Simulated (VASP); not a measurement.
# V (Im-3m) in VASP: single point with r2SCAN

Aim: the single point of V with r2SCAN.

Everything below comes from runs of VASP 6.6.1. Logs are shortened: lines on timing, memory, paths and dates and some standing lists are left out, and cuts for length are marked.

## (1) The cell of the first run

It takes space group Im-3m (No. 229, cubic). The conventional cell has a = 2.984 Å, b = 2.984 Å, c = 2.984 Å, α = 90.00°, β = 90.00°, γ = 90.00°. Within 3.4 Å of V (site symmetry m-3m) lie 14 V at 2.58 to 2.98 Å.

## (2) Single point, r2SCAN

File POSCAR:

```
V
1.0
   -1.4921253589      1.4921253589      1.4921253589
    1.4921253589     -1.4921253589      1.4921253589
    1.4921253589      1.4921253589     -1.4921253589
V
1
Direct
    0.0000000000      0.0000000000      0.0000000000
```

File INCAR.step1:

```
  PREC = Accurate
  ENCUT = 550
  ISMEAR = 0
  SIGMA = 0.1
  LREAL = False
  LASPH = True
  NELM = 120
  NBANDS = 12
  GGA = PE
  ALGO = Normal
  EDIFF = 1E-5
  LWAVE = True
  LCHARG = False
  GGA_COMPAT = False
```

File INCAR.step2:

```
  PREC = Accurate
  ENCUT = 550
  EDIFF = 1E-6
  ISMEAR = 0
  SIGMA = 0.1
  LREAL = False
  LASPH = True
  NELM = 120
  ALGO = Normal
  ISIF = 2
  LWAVE = False
  LCHARG = False
  METAGGA = R2SCAN
  LMIXTAU = True
  NBANDS = 12
  ISTART = 1
  GGA_COMPAT = False
```

File KPOINTS:

```
regular mesh
0
Gamma
  20 20 20
```

Potentials or basis: VASP PAW PBE potentials, release 64 (V_sv).

Command:

```
$ cat potpaw_PBE.64/V_sv/POTCAR > POTCAR
$ cp INCAR.step1 INCAR
$ mpirun -np 1 vasp_std > vasp.out
$ cp INCAR.step2 INCAR
$ mpirun -np 1 vasp_std > vasp.out
```

OUTCAR:

```text
PREC = Accurate
   ENCUT = 550
   EDIFF = 1E-6
   ISMEAR = 0
   LREAL = False
   LASPH = True
   NELM = 120
   ISIF = 2
   METAGGA = R2SCAN
   ISTART = 1

 ion  position               nearest neighbor table
   1  0.000  0.000  0.000-

  LATTYP: Found a body centered cubic cell.
 ALAT       =     2.9842507178

  Lattice vectors:

 A1 = (  -1.4921253589,   1.4921253589,   1.4921253589)
 A2 = (   1.4921253589,  -1.4921253589,   1.4921253589)
 A3 = (   1.4921253589,   1.4921253589,  -1.4921253589)

Analysis of symmetry for initial positions (statically):
=====================================================================
 Subroutine PRICEL returns:
 Original cell was already a primitive cell.

 Routine SETGRP: Setting up the symmetry group for a
 body centered cubic supercell.

 Subroutine GETGRP returns: Found 48 space group operations
 (whereof 48 operations were pure point group operations)
 out of a pool of 48 trial point group operations.

The static configuration has the point symmetry O_h .

Analysis of symmetry for dynamics (positions and initial velocities):
=====================================================================
 Subroutine PRICEL returns:
 Original cell was already a primitive cell.

 Routine SETGRP: Setting up the symmetry group for a
 body centered cubic supercell.

 Subroutine GETGRP returns: Found 48 space group operations
 (whereof 48 operations were pure point group operations)
 out of a pool of 48 trial point group operations.

The dynamic configuration has the point symmetry O_h .

 Subroutine INISYM returns: Found 48 space group operations
 (whereof 48 operations are pure point group operations),
 and found     1 'primitive' translations

----------------------------------------------------------------------------------------

                                     Primitive cell

  volume of cell :      13.2885

  direct lattice vectors                    reciprocal lattice vectors
    -1.492125359  1.492125359  1.492125359     0.000000000  0.335092489  0.335092489
     1.492125359 -1.492125359  1.492125359     0.335092489  0.000000000  0.335092489
     1.492125359  1.492125359 -1.492125359     0.335092489  0.335092489  0.000000000

  length of vectors
     2.584436933  2.584436933  2.584436933     0.473892342  0.473892342  0.473892342

  position of ions in fractional coordinates (direct lattice)
     0.000000000  0.000000000  0.000000000

  ion indices of the primitive-cell ions
   primitive index   ion index
                 1           1

----------------------------------------------------------------------------------------

 KPOINTS: regular mesh

Automatic generation of k-mesh.
 Grid dimensions read from file:
 generate k-points for:   20   20   20

 Generating k-lattice:

  Cartesian coordinates                     Fractional coordinates (reciprocal lattice)
     0.000000000  0.016754624  0.016754624     0.050000000  0.000000000  0.000000000
     0.016754624  0.000000000  0.016754624     0.000000000  0.050000000  0.000000000
     0.016754624  0.016754624  0.000000000     0.000000000  0.000000000  0.050000000

  Length of vectors
     0.023694617  0.023694617  0.023694617

  Shift w.r.t. Gamma in fractional coordinates (k-lattice)
     0.000000000  0.000000000  0.000000000

 Subroutine IBZKPT returns following result:
 ===========================================

 Found    256 irreducible k-points:

 Following reciprocal coordinates:
            Coordinates               Weight
  0.000000  0.000000  0.000000      1.000000
  0.050000  0.000000  0.000000     12.000000
  0.100000  0.000000  0.000000     12.000000
  0.150000  0.000000  0.000000     12.000000
  0.200000  0.000000  0.000000     12.000000
  0.250000  0.000000  0.000000     12.000000
[... 16 lines left out ...]
  0.200000  0.100000 -0.000000     48.000000
  0.250000  0.100000 -0.000000     48.000000
 [... further k-points ...]
   k-points           NKPTS =    256   k-points in BZ     NKDIM =    256   number of bands    NBANDS=     12
   number of dos      NEDOS =    301   number of ions     NIONS =      1
   total plane-waves  NPLWV =   8000
   dimension x,y,z NGX =    20 NGY =   20 NGZ =   20
   dimension x,y,z NGXF=    40 NGYF=   40 NGZF=   40
   ions per type =               1
   NGX,Y,Z   is equivalent  to a cutoff of  12.87, 12.87, 12.87 a.u.
   NGXF,Y,Z  is equivalent  to a cutoff of  25.73, 25.73, 25.73 a.u.
 SYSTEM =  unknown system
   PREC   = accura    normal or accurate (medium, high low for compatibility)
   ISTART =      1    job   : 0-new  1-cont  2-samecut
   ICHARG =      0    charge: 1-file 2-atom 10-const
   ISPIN  =      1    spin polarized calculation?
   LNONCOLLINEAR =      F non collinear calculations
   LSORBIT =      F    spin-orbit coupling
   LASPH  =      T    aspherical Exc in radial PAW
   ENCUT  =  550.0 eV  40.42 Ry    6.36 a.u.   4.94  4.94  4.94*2*pi/ulx,y,z
   NELM   =    120;   NELMIN=  2; NELMDL=  0     # of ELM steps
   EDIFF  = 0.1E-05   stopping-criterion for ELM
   LREAL  =      F    real-space projection
[... 7 lines left out ...]
   TEBEG  =    0.0;   TEEND  =   0.0 temperature during run
   PSTRESS=    0.0 pullay stress
   NELECT =      13.0000    total number of electrons
   NUPDOWN=      -1.0000    fix difference up-down
   EMIN   =  10.00;   EMAX   =-10.00  energy-range for DOS
   EFERMI =   0.00;   METHOD = LEGACY
   ISMEAR =     0;   SIGMA  =   0.10  broadening in eV -4-tet -1-fermi 0-gaus
   EFERMI_NEDOS =   21; number of points for ismear=-14 and -15
   IALGO  =     38    algorithm
   IMIX   =      4    mixing-type and parameters
     AMIX     =   0.40;   BMIX     =  1.00
     AMIX_MAG =   1.60;   BMIX_MAG =  1.00
  volume/ion in A,a.u.               =      13.29        89.68
  Fermi-wavevector in a.u.,A,eV,Ry     =   1.625164  3.071115 35.935155  2.641159
  Thomas-Fermi vector in A             =   2.718332
   LORBIT       =      0    0 simple, 1 ext, 2 COOP (PROOUT), +10 PAW based schemes
   METAGGA = R2SCAN    functional components
   LHFCALC =     F    Hartree Fock is set to
   AEXX    =    0.0000 exact exchange contribution
   IVDW    =     0    specifies the selected vdW correction
   LEPSILON=     F    determine dielectric tensor
   LRPA    =     F    only Hartree local field effects (RPA)
 non-spin polarized calculation
 Gauss-broadening in eV      SIGMA  =   0.10
  energy-cutoff  :      550.00
  volume of cell :       13.29
 maximum number of plane-waves:       403
   NGX =  9   NGY =  9   NGZ =  9

 number of electron      12.9999991 magnetization

 Free energy of the ion-electron system (eV)
  ---------------------------------------------------
  ext. energy  EPLUGINS =         0.00000000
  ---------------------------------------------------
  free energy    TOTEN  =       -14.13372768 eV

  energy without entropy =      -14.12561456  energy(sigma->0) =      -14.12967112

 E-fermi :   9.8312     XC(G=0): -14.1491

 val. band max:        9.8277692204   @ k =  -0.1500   0.2500   0.0500
 cond. band min:       9.8347865460   @ k =  -0.3500   0.4000   0.1500
 fundamental gap:      0.0070173255
 Fermi energy:         9.8311762106

 k-point     1 :       0.0000    0.0000    0.0000
  band No.  band energies     occupation
      1     -56.4711      2.00000
      2     -28.5988      2.00000
      3     -28.5988      2.00000
      4     -28.5988      2.00000
      5       2.7424      2.00000
      6      10.3189      0.00000
      7      10.3189      0.00000
      8      10.3189      0.00000
      9      12.5341      0.00000
     10      12.5341      0.00000
     11      31.1810      0.00000
     12      31.1810      0.00000

 k-point     2 :       0.0500    0.0000    0.0000
  band No.  band energies     occupation
      1     -56.4659      2.00000
      2     -28.6239      2.00000
      3     -28.6063      2.00000
      4     -28.5990      2.00000
      5       2.8500      2.00000
      6      10.2720      0.00000
      7      10.3085      0.00000
      8      10.3947      0.00000
      9      12.4784      0.00000
     10      12.5367      0.00000
     11      30.9937      0.00000
     12      31.1691      0.00000

 k-point     3 :       0.1000    0.0000    0.0000
  band No.  band energies     occupation
      1     -56.4506      2.00000
      2     -28.6963      2.00000
      3     -28.6281      2.00000
      4     -28.5995      2.00000
      5       3.1657      2.00000
      6      10.1380      0.00001
      7      10.2651      0.00000
      8      10.6182      0.00000
      9      12.3418      0.00000
     10      12.5460      0.00000
     11      30.4339      0.00000
     12      31.0693      0.00000
[... 286 lines left out ...]
 k-point    23 :       0.2000    0.1000   -0.0000
  band No.  band energies     occupation
      1     -56.3524      2.00000
      2     -29.1271      2.00000
      3     -28.7546      2.00000
      4     -28.6338      2.00000
      5       5.2898      2.00000
      6       9.4131      2.00000
      7       9.6023      1.99879
      8      12.0046      0.00000
      9      12.3246      0.00000
     10      12.7921      0.00000
     11      26.7705      0.00000
     12      28.5172      0.00000

 k-point    24 :       0.2500    0.1000   -0.0000
  band No.  band energies     occupation
      1     -56.3202      2.00000
      2     -29.2586      2.00000
      3     -28.8083      2.00000
      4     -28.6366      2.00000
      5       5.9533      2.00000
      6       9.1671      2.00000
      7       9.5312      1.99998
      8      12.1024      0.00000
      9      12.8178      0.00000
     10      13.0142      0.00000
     11      25.1583      0.00000
     12      27.7189      0.00000

 [... further k-points ...]

------------------------ aborting loop because EDIFF is reached ----------------------------------------

  FORCE on cell =-STRESS in cart. coord.  units (eV):
  Direction    XX          YY          ZZ          XY          YZ          ZX
  --------------------------------------------------------------------------------------
  -------------------------------------------------------------------------------------
  Total        0.0258732      0.0258732      0.0258732      0.0000000      0.0000000      0.0000000
  in kB        3.1194988      3.1194988      3.1194988      0.0000000      0.0000000      0.0000000
  external PRESSURE =       3.1194988 kB  Pullay stress =       0.0000000 kB

 VOLUME and BASIS-vectors are now :
 -----------------------------------------------------------------------------
  energy-cutoff  :      550.00
  volume of cell :       13.29
      direct lattice vectors                 reciprocal lattice vectors
    -1.492125359  1.492125359  1.492125359     0.000000000  0.335092489  0.335092489
     1.492125359 -1.492125359  1.492125359     0.335092489  0.000000000  0.335092489
     1.492125359  1.492125359 -1.492125359     0.335092489  0.335092489  0.000000000

 POSITION                                       TOTAL-FORCE (eV/Angst)
 -----------------------------------------------------------------------------------
      0.00000      0.00000      0.00000         0.000000      0.000000      0.000000
 -----------------------------------------------------------------------------------
    total drift:                                0.000000     -0.000000      0.000000

  FREE ENERGIE OF THE ION-ELECTRON SYSTEM (eV)
  ---------------------------------------------------
  free  energy   TOTEN  =       -14.1337276774 eV

  energy  without entropy=      -14.1256145562  energy(sigma->0) =      -14.12967112
```

Run time: 86 s. Hardware: 1 thread of Intel Xeon 8481C, shared host; peak memory 0.16 GiB.

Results:

| Quantity | Value |
| --- | --- |
| Free energy | -14.1337 eV |
| Pressure | 0.3 GPa |
| Band gap on the k mesh | zero (an odd number of electrons rules out a gap without spin polarisation) |

Caveat: the PAW data sets were made with another functional, which shifts forces and pressure a little.
